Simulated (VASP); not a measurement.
# Ge63Se (a cell with a defect) in VASP: single point with PBEsol

Aim: the single point of Ge63Se (a cell with a defect) with PBEsol.

All numbers are computed with VASP 6.6.1; they aren't measurements. Logs are shortened: lines on timing, memory, paths and dates and some standing lists are left out, and cuts for length are marked.

## 1. The cell of the first run

The cell holds a defect, 64 atoms: a = 11.351 Å, b = 11.351 Å, c = 11.351 Å, α = 90.00°, β = 90.00°, γ = 90.00°.

## 2. Single point, PBEsol

INCAR reads:

```
PREC = Accurate
ENCUT = 520
EDIFF = 1E-6
ISMEAR = -1
SIGMA = 0.05
LREAL = Auto
LASPH = T
NELM = 80
ALGO = Normal
ISIF = 2
LWAVE = F
LCHARG = T
GGA = PS
LELF = T
LVHAR = T
NBANDS = 482
NELECT = 886.0
ISYM = 0
LUSENCCL = F
```

KPOINTS reads:

```
Automatic mesh
0
Gamma
  1 1 1
  0.25 0.25 0.25
```

POSCAR reads:

```
Ge63Se
1.0
   11.3511840000      0.0000000000      0.0000000000
    0.0000000000     11.3511840000      0.0000000000
    0.0000000000      0.0000000000     11.3511840000
Ge Se
63 1
Direct
    0.9995790000      0.9992840000      0.9993570000
    0.0002360000      0.0000670000      0.4989920000
    0.0002160000      0.4989860000      0.0001370000
    0.0005020000      0.4998280000      0.4998770000
    0.4993370000      0.0000750000      0.0000760000
    0.5000820000      0.0002930000      0.4998690000
    0.5000630000      0.4998160000      0.0003690000
    0.1242700000      0.1242720000      0.1240380000
    0.1252500000      0.1250610000      0.6260020000
    0.1252170000      0.6261850000      0.1249390000
    0.1239550000      0.6253250000      0.6251270000
    0.6261950000      0.1252500000      0.1250950000
    0.6255290000      0.1237660000      0.6251940000
    0.6255020000      0.6254330000      0.1235480000
    0.6333430000      0.6330400000      0.6329240000
    0.2484350000      0.2484080000      0.9982210000
    0.2476150000      0.2476220000      0.4945220000
    0.2495420000      0.7498670000      0.9991530000
    0.2487470000      0.7512190000      0.5024890000
    0.7498830000      0.2494670000      0.9992130000
    0.7511300000      0.2488620000      0.5025910000
    0.7504330000      0.7503680000      0.9997900000
    0.7521920000      0.7521060000      0.4967250000
    0.3739540000      0.3737130000      0.1217020000
    0.3671480000      0.3667990000      0.6305660000
    0.3741150000      0.8742580000      0.1244840000
    0.3754540000      0.8763540000      0.6245780000
    0.8743040000      0.3738970000      0.1246530000
    0.8767140000      0.3750920000      0.6246730000
    0.8753060000      0.8751580000      0.1248150000
    0.8763100000      0.8759210000      0.6263590000
    0.2485930000      0.9985680000      0.2481350000
    0.2496840000      0.9993340000      0.7496220000
    0.2477420000      0.4947790000      0.2473770000
    0.2488870000      0.5027760000      0.7509800000
    0.7499760000      0.9994290000      0.2492660000
    0.7505640000      0.0000480000      0.7500840000
    0.7512620000      0.5028860000      0.2485770000
    0.7523050000      0.4968530000      0.7519090000
    0.3740060000      0.1217480000      0.3738570000
    0.3740970000      0.1244960000      0.8743080000
    0.3672700000      0.6305280000      0.3669290000
    0.3754500000      0.6246310000      0.8765100000
    0.8743060000      0.1246460000      0.3740110000
    0.8753220000      0.1248050000      0.8752580000
    0.8766890000      0.6247020000      0.3752540000
    0.8762430000      0.6263700000      0.8760420000
    0.9984830000      0.2482960000      0.2483630000
    0.9994740000      0.2492520000      0.7498060000
    0.9994500000      0.7497760000      0.2493420000
    0.0002610000      0.7501610000      0.7502470000
    0.4948930000      0.2476630000      0.2476920000
    0.5028990000      0.2484980000      0.7511670000
    0.5028810000      0.7511660000      0.2485250000
    0.4970350000      0.7518860000      0.7519390000
    0.1218800000      0.3739510000      0.3736270000
    0.1247220000      0.3740360000      0.8740820000
    0.1247630000      0.8744100000      0.3736700000
    0.1250930000      0.8752640000      0.8749960000
    0.6303440000      0.3676910000      0.3673440000
    0.6248350000      0.3753350000      0.8763330000
    0.6248580000      0.8765590000      0.3750760000
    0.6265830000      0.8761050000      0.8757760000
    0.5022680000      0.5022250000      0.5021040000
```

Potentials or basis: VASP PAW PBE potentials, release 64 (Ge_d, Se).

The run is started by

```console
> cat potpaw_PBE.64/Ge_d/POTCAR potpaw_PBE.64/Se/POTCAR > POTCAR
> mpirun -np 1 vasp_std > vasp.out
```

OUTCAR:

```text
PREC = Accurate
   ENCUT = 520
   EDIFF = 1E-6
   ISMEAR = -1
   LREAL = Auto
   LASPH = T
   NELM = 80
   ISIF = 2
   GGA = PS
   NELECT = 886.0
   ISYM = 0

 ion  position               nearest neighbor table
   1  1.000  0.999  0.999-  30 2.45  45 2.45  59 2.45   8 2.45
   2  0.000  0.000  0.499-  31 2.46  44 2.46  58 2.46   9 2.47
   3  0.000  0.499  0.000-  47 2.46  57 2.46  28 2.46  10 2.47
   4  0.001  0.500  0.500-  46 2.45  29 2.45  56 2.45  11 2.45
   5  0.499  0.000  0.000-  41 2.46  26 2.46  63 2.46  12 2.47
   6  0.500  0.000  0.500-  27 2.45  62 2.45  40 2.45  13 2.45
[... 56 lines left out ...]
  63  0.627  0.876  0.876-  22 2.45  37 2.45   5 2.46  55 2.48
  64  0.502  0.502  0.502-  15 2.57  60 2.60  42 2.61  25 2.62

IMPORTANT INFORMATION: All symmetrisations will be switched off!
NOSYMM: (Re-)initialisation of all symmetry stuff for point group C_1.

----------------------------------------------------------------------------------------

                                     Primitive cell

  volume of cell :    1462.5930

  direct lattice vectors                    reciprocal lattice vectors
    11.351184000  0.000000000  0.000000000     0.088096537  0.000000000  0.000000000
     0.000000000 11.351184000  0.000000000     0.000000000  0.088096537  0.000000000
     0.000000000  0.000000000 11.351184000     0.000000000  0.000000000  0.088096537

  length of vectors
    11.351184000 11.351184000 11.351184000     0.088096537  0.088096537  0.088096537

  position of ions in fractional coordinates (direct lattice)
     0.999579000  0.999284000  0.999357000
     0.000236000  0.000067000  0.498992000
     0.000216000  0.498986000  0.000137000
     0.000502000  0.499828000  0.499877000
     0.499337000  0.000075000  0.000076000
     0.500082000  0.000293000  0.499869000
[... 56 lines left out ...]
     0.626583000  0.876105000  0.875776000
     0.502268000  0.502225000  0.502104000

  ion indices of the primitive-cell ions
   primitive index   ion index
                 1           1
                 2           2
                 3           3
                 4           4
                 5           5
                 6           6
[... 56 lines left out ...]
                63          63
                64          64

----------------------------------------------------------------------------------------

 KPOINTS: Automatic mesh

Automatic generation of k-mesh.
 Grid dimensions read from file:
 generate k-points for:    1    1    1

 Generating k-lattice:

  Cartesian coordinates                     Fractional coordinates (reciprocal lattice)
     0.088096537  0.000000000  0.000000000     1.000000000  0.000000000  0.000000000
     0.000000000  0.088096537  0.000000000     0.000000000  1.000000000  0.000000000
     0.000000000  0.000000000  0.088096537     0.000000000  0.000000000  1.000000000

  Length of vectors
     0.088096537  0.088096537  0.088096537

  Shift w.r.t. Gamma in fractional coordinates (k-lattice)
     0.250000000  0.250000000  0.250000000

 Subroutine IBZKPT returns following result:
 ===========================================

 Found      4 irreducible k-points:

 Following reciprocal coordinates:
            Coordinates               Weight
  0.250000  0.250000  0.250000      2.000000
 -0.250000  0.250000  0.250000      2.000000
 -0.250000 -0.250000  0.250000      2.000000
  0.250000 -0.250000  0.250000      2.000000
   k-points           NKPTS =      4   k-points in BZ     NKDIM =      4   number of bands    NBANDS=    482
   number of dos      NEDOS =    301   number of ions     NIONS =     64
   total plane-waves  NPLWV = 592704
   dimension x,y,z NGX =    84 NGY =   84 NGZ =   84
   dimension x,y,z NGXF=   168 NGYF=  168 NGZF=  168
   ions per type =              63   1
   NGX,Y,Z   is equivalent  to a cutoff of  12.30, 12.30, 12.30 a.u.
   NGXF,Y,Z  is equivalent  to a cutoff of  24.60, 24.60, 24.60 a.u.
 SYSTEM =  unknown system
   PREC   = accura    normal or accurate (medium, high low for compatibility)
   ISTART =      0    job   : 0-new  1-cont  2-samecut
   ICHARG =      2    charge: 1-file 2-atom 10-const
   ISPIN  =      1    spin polarized calculation?
   LNONCOLLINEAR =      F non collinear calculations
   LSORBIT =      F    spin-orbit coupling
   LASPH  =      T    aspherical Exc in radial PAW
   ENCUT  =  520.0 eV  38.22 Ry    6.18 a.u.  21.11 21.11 21.11*2*pi/ulx,y,z
   NELM   =     80;   NELMIN=  2; NELMDL= -5     # of ELM steps
   EDIFF  = 0.1E-05   stopping-criterion for ELM
   LREAL  =      T    real-space projection
   EDIFFG = 0.1E-04   stopping-criterion for IOM
   NSW    =      0    number of steps for IOM
   IBRION =     -1    ionic relax: 0-MD 1-quasi-New 2-CG
   NFREE  =      0    steps in history (QN), initial steepest desc. (CG)
   ISIF   =      2    stress and relaxation
   ISYM   =      0    0-nonsym 1-usesym 2-fastsym
   POTIM  = 0.5000    time-step for ionic-motion
   TEBEG  =    0.0;   TEEND  =   0.0 temperature during run
   PSTRESS=    0.0 pullay stress
   NELECT =     886.0000    total number of electrons
   NUPDOWN=      -1.0000    fix difference up-down
   EMIN   =  10.00;   EMAX   =-10.00  energy-range for DOS
   EFERMI =   0.00;   METHOD = LEGACY
   ISMEAR =    -1;   SIGMA  =   0.05  broadening in eV -4-tet -1-fermi 0-gaus
   EFERMI_NEDOS =   21; number of points for ismear=-14 and -15
   IALGO  =     38    algorithm
   IMIX   =      4    mixing-type and parameters
     AMIX     =   0.40;   BMIX     =  1.00
     AMIX_MAG =   1.60;   BMIX_MAG =  1.00
  volume/ion in A,a.u.               =      22.85       154.22
  Fermi-wavevector in a.u.,A,eV,Ry     =   1.385197  2.617643 26.106465  1.918771
  Thomas-Fermi vector in A             =   2.509630
   LORBIT       =      0    0 simple, 1 ext, 2 COOP (PROOUT), +10 PAW based schemes
   GGA     = PS    functional components
   LHFCALC =     F    Hartree Fock is set to
   AEXX    =    0.0000 exact exchange contribution
   IVDW    =     0    specifies the selected vdW correction
   LEPSILON=     F    determine dielectric tensor
   LRPA    =     F    only Hartree local field effects (RPA)
 non-spin polarized calculation
  energy-cutoff  :      520.00
  volume of cell :     1462.59
 maximum number of plane-waves:     39369
   NGX = 43   NGY = 43   NGZ = 43

 number of electron     885.9999112 magnetization

 Free energy of the ion-electron system (eV)
  ---------------------------------------------------
  ext. energy  EPLUGINS =         0.00000000
  ---------------------------------------------------
  free energy    TOTEN  =      -323.34239376 eV

  energy without entropy =     -323.30478902  energy(sigma->0) =     -323.32359139

 E-fermi :   4.5745     XC(G=0): -10.0502

 val. band max:        4.3958450039   @ k =   0.2500  -0.2500   0.2500
 cond. band min:       4.7267874609   @ k =  -0.2500   0.2500   0.2500
 fundamental gap:      0.3309424570
 Fermi energy:         4.5744620564

 k-point     1 :       0.2500    0.2500    0.2500
  band No.  band energies     occupation
      1     -20.4369      2.00000
      2     -20.4322      2.00000
      3     -20.4307      2.00000
      4     -20.4264      2.00000
      5     -20.3918      2.00000
      6     -20.3914      2.00000
[... 447 lines left out ...]
    454       6.0625      0.00000
    455       6.0891      0.00000

 k-point     2 :      -0.2500    0.2500    0.2500
  band No.  band energies     occupation
      1     -20.4369      2.00000
      2     -20.4322      2.00000
      3     -20.4307      2.00000
      4     -20.4264      2.00000
      5     -20.3918      2.00000
      6     -20.3914      2.00000
[... 447 lines left out ...]
    454       6.0657      0.00000
    455       6.0906      0.00000

 k-point     3 :      -0.2500   -0.2500    0.2500
  band No.  band energies     occupation
      1     -20.4369      2.00000
      2     -20.4322      2.00000
      3     -20.4307      2.00000
      4     -20.4264      2.00000
      5     -20.3918      2.00000
      6     -20.3914      2.00000
[... 447 lines left out ...]
    454       6.0656      0.00000
    455       6.0906      0.00000

 k-point     4 :       0.2500   -0.2500    0.2500
  band No.  band energies     occupation
      1     -20.4369      2.00000
      2     -20.4322      2.00000
      3     -20.4307      2.00000
      4     -20.4264      2.00000
      5     -20.3918      2.00000
      6     -20.3914      2.00000
[... 447 lines left out ...]
    454       6.0655      0.00000
    455       6.0902      0.00000
 [bands above 455 left out]

------------------------ aborting loop because EDIFF is reached ----------------------------------------

  FORCE on cell =-STRESS in cart. coord.  units (eV):
  Direction    XX          YY          ZZ          XY          YZ          ZX
  --------------------------------------------------------------------------------------
  -------------------------------------------------------------------------------------
  Total      -17.2684205    -17.2668918    -17.2655453     -0.4705257     -0.4855844     -0.4685263
  in kB      -18.9164531    -18.9147785    -18.9133035     -0.5154309     -0.5319268     -0.5132407
  external PRESSURE =     -18.9148450 kB  Pullay stress =       0.0000000 kB

 VOLUME and BASIS-vectors are now :
 -----------------------------------------------------------------------------
  energy-cutoff  :      520.00
  volume of cell :     1462.59
      direct lattice vectors                 reciprocal lattice vectors
    11.351184000  0.000000000  0.000000000     0.088096537  0.000000000  0.000000000
     0.000000000 11.351184000  0.000000000     0.000000000  0.088096537  0.000000000
     0.000000000  0.000000000 11.351184000     0.000000000  0.000000000  0.088096537

 POSITION                                       TOTAL-FORCE (eV/Angst)
 -----------------------------------------------------------------------------------
     11.34641     11.34306     11.34389         0.028027      0.030769      0.027136
      0.00268      0.00076      5.66415         0.038713      0.037922      0.064129
      0.00245      5.66408      0.00156         0.037414      0.064575      0.036029
      0.00570      5.67364      5.67420         0.014511      0.017840      0.016394
      5.66807      0.00085      0.00086         0.063229      0.037638      0.037418
      5.67652      0.00333      5.67410         0.018113      0.016234      0.016081
[... 56 lines left out ...]
      7.11246      9.94483      9.94109        -0.056758     -0.054936     -0.053138
      5.70134      5.70085      5.69947        -0.153810     -0.140117     -0.131447
 -----------------------------------------------------------------------------------
    total drift:                               -0.004429     -0.013943     -0.020478

  FREE ENERGIE OF THE ION-ELECTRON SYSTEM (eV)
  ---------------------------------------------------
  free  energy   TOTEN  =      -323.3423937579 eV

  energy  without entropy=     -323.3047890176  energy(sigma->0) =     -323.32359139
```

Wall time 8.2 min (1 × NVIDIA H100 80GB with 1 thread of AMD EPYC 7R13 (Zen 3), shared host); peak memory 2.9 GiB.

Results:

```
Free energy   : -323.3424 eV
Largest force : 0.246 eV/Å
```

Forces on the atoms (eV/Å):
```
Ge   0.028  0.031  0.027
Ge   0.039  0.038  0.064
Ge   0.037  0.065  0.036
Ge   0.015  0.018  0.016
Ge   0.063  0.038  0.037
Ge   0.018  0.016  0.016
Ge   0.017  0.019  0.014
Ge  -0.024 -0.026 -0.024
Ge  -0.034 -0.033 -0.050
Ge  -0.033 -0.050 -0.034
Ge  -0.022 -0.029 -0.027
Ge  -0.045 -0.037 -0.037
Ge  -0.031 -0.023 -0.028
Ge  -0.030 -0.031 -0.020
Ge   0.037  0.041  0.040
Ge   0.031  0.029  0.035
Ge   0.012  0.009  0.045
Ge   0.022  0.018  0.031
Ge   0.018  0.000  0.016
Ge   0.019  0.020  0.031
Ge   0.001  0.016  0.017
Ge   0.033  0.034  0.030
Ge   0.032  0.032  0.032
Ge  -0.008 -0.008 -0.015
Ge   0.038  0.044  0.021
Ge  -0.034 -0.011 -0.034
Ge  -0.025 -0.016 -0.007
Ge  -0.011 -0.031 -0.035
Ge  -0.019 -0.021 -0.009
Ge  -0.026 -0.027 -0.029
Ge  -0.058 -0.054 -0.058
Ge   0.028  0.031  0.033
Ge   0.019  0.027  0.019
Ge   0.011  0.041  0.012
Ge   0.014  0.014  0.003
Ge   0.018  0.028  0.022
Ge   0.032  0.028  0.035
Ge  -0.002  0.016  0.019
Ge   0.031  0.031  0.033
Ge  -0.010 -0.015 -0.013
Ge  -0.032 -0.031 -0.014
Ge   0.032  0.028  0.036
Ge  -0.026 -0.008 -0.020
Ge  -0.012 -0.033 -0.035
Ge  -0.026 -0.028 -0.029
Ge  -0.018 -0.009 -0.026
Ge  -0.055 -0.058 -0.058
Ge   0.034  0.032  0.028
Ge   0.031  0.022  0.020
Ge   0.030  0.021  0.019
Ge   0.029  0.035  0.032
Ge   0.040  0.017  0.015
Ge   0.017  0.018 -0.001
Ge   0.019  0.000  0.016
Ge   0.033  0.034  0.032
Ge  -0.016 -0.012 -0.008
Ge  -0.033 -0.033 -0.011
Ge  -0.033 -0.012 -0.030
Ge  -0.030 -0.028 -0.027
Ge   0.037  0.015  0.016
Ge  -0.007 -0.027 -0.016
Ge  -0.007 -0.017 -0.023
Ge  -0.057 -0.055 -0.053
Se  -0.154 -0.140 -0.131
```

Caveat: the cell carries a net charge on a neutralising background, which shifts energy and pressure; the cell is charged against a uniform background, so pressure and absolute levels hang on convention; the PAW data sets were made with another functional, which shifts forces and pressure a little.
